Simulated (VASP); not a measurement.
Write the native input for VASP 6.6.1 that does the following.

```yaml
Task: single point
Functional: PBE
Potentials_or_basis: VASP PAW PBE potentials, release 64 (Cd, S)
Cutoff: 500 eV
k_mesh: 8 × 8 × 8
Occupations: gaussian, width 0.02 eV
Spin: no spin polarisation
Dipole_correction: no
Further_INCAR_settings: ALGO = Normal; EDIFF = 1e-06; NBANDS = 16
```

The structure of CdS lies in POSCAR:

```
CdS
1.0
    0.0000000000      2.9200000000      2.9200000000
    2.9200000000      0.0000000000      2.9200000000
    2.9200000000      2.9200000000      0.0000000000
Cd S
1 1
Direct
    0.0000000000      0.0000000000      0.0000000000
    0.2500000000      0.2500000000      0.2500000000
```

These files were run (other wordings do the same):

INCAR

```
  ALGO = Normal
  EDIFF = 1E-6
  ENCUT = 500
  GGA = PE
  GGA_COMPAT = F
  ISIF = 2
  ISMEAR = 0
  LASPH = T
  LCHARG = F
  LREAL = F
  LWAVE = F
  NBANDS = 16
  NELM = 120
  PREC = Accurate
  SIGMA = 0.02
```

KPOINTS

```
k-points
0
Gamma
  8 8 8
```

Potentials or basis: VASP PAW PBE potentials, release 64 (Cd, S).

Command:

```console
$ cat potpaw_PBE.64/Cd/POTCAR potpaw_PBE.64/S/POTCAR > POTCAR
$ mpirun -np 1 vasp_std > vasp.out
```

It gave:

```
Pressure               : 3.0 GPa
Band gap on the k mesh : 1.14 eV
```

It took 37 s on 1 thread of Intel Xeon 8481C, with other jobs on the host, peak memory 0.17 GiB.
